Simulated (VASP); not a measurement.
Wanted: the native input for a VASP 6.6.1 run.

* Task: single point
* Functional: PBE
* Potentials or basis: VASP PAW PBE potentials, release 64 (Cu, Si)
* Cutoff: 520 eV
* k mesh: 3 × 3 × 2
* Occupations: methfessel-paxton, width 0.1 eV
* Spin: no spin polarisation
* Dipole correction: no
* Further INCAR settings: LREAL = Auto; ALGO = Normal; EDIFF = 1e-07; NBANDS = 224

The structure of Cu36Si (a cell with a defect) lies in POSCAR:

```
Cu36Si
1.0
    0.0000000000      5.4455251000      5.4455251000
    5.4455251000      0.0000000000      5.4455251000
    7.2607001300      7.2607001300      0.0000000000
Cu Si
36 1
Direct
    0.0012774397     -0.0027599593      0.0002445437
   -0.0189411868      0.0017840504      0.2497551027
   -0.0544254827      0.0083554871      0.5395999057
    0.0135388223      0.0010211658      0.7453942881
   -0.0112263917      0.3298847247      0.0060914553
    0.0083520037      0.3150646838      0.2549339000
   -0.0056177439      0.3364519478      0.5019235497
   -0.0090512661      0.3328273209      0.7542375824
   -0.0072985223      0.6600978087      0.0088639928
   -0.0067569672      0.6606733410      0.2520513941
   -0.0018876114      0.6652373910      0.5046433524
   -0.0072801292      0.6600082976      0.7633029125
    0.3250663708     -0.0077374628      0.0151594099
    0.4116613551      0.0791790119      0.1702970163
    0.3283863123     -0.0042315640      0.4875353991
    0.3279786495     -0.0047967193      0.7537616299
    0.3200833223      0.3730757708     -0.0281242049
    0.3255752401      0.3456948862      0.2555818130
    0.3266384221      0.3191859258      0.5083705868
    0.3221586328      0.3081027087      0.7663213923
    0.3298611754      0.6687018237      0.0002039809
    0.3346590666      0.6482571454      0.2496896372
    0.3411144090      0.6126957341      0.5396690056
    0.3337141771      0.6809119980      0.7453358325
    0.7056093777     -0.0125377991     -0.0280519516
    0.6781848299     -0.0069832277      0.2556694049
    0.6520583744     -0.0061798104      0.5083674348
    0.6409454369     -0.0105718356      0.7662648251
    0.6561248472      0.3234470568      0.0055396152
    0.6632626993      0.3304926866      0.2552185910
    0.6627575584      0.3299793250      0.5002790795
    0.6631392842      0.3305169070      0.7450018249
    0.6626402157      0.6560335807      0.0060295202
    0.6477397066      0.6757027744      0.2549168743
    0.6690635561      0.6617789963      0.5019147747
    0.6655280933      0.6582429098      0.7542104439
    0.2245727998      0.8916515391      0.3564002165
```

One way to write it, as run:

INCAR

```
ALGO = Normal
EDIFF = 1E-7
ENCUT = 520
GGA = PE
ISIF = 2
ISMEAR = 1
LASPH = T
LCHARG = F
LREAL = Auto
LUSENCCL = F
LWAVE = F
NBANDS = 224
NELM = 100
PREC = Accurate
SIGMA = 0.1
```

KPOINTS

```
k-points
0
Gamma
  3 3 2
```

Potentials or basis: VASP PAW PBE potentials, release 64 (Cu, Si).

The run is started by

```console
$ cat potpaw_PBE.64/Cu/POTCAR potpaw_PBE.64/Si/POTCAR > POTCAR
$ mpirun -np 1 vasp_std > vasp.out
```

Results of the run:

The pressure is 8.2 GPa. The largest force is 0.015 eV/Å and the band gap on the k mesh is zero (bands 200 and 201 overlap by 0.45 eV).

Caveat: the k points lie up to 0.37 Å⁻¹ apart.

It took 10 min on 1 × NVIDIA H100 80GB with 1 thread of AMD EPYC 7R13 Processor (Zen 3), on a shared host, peak memory 1.9 GiB.
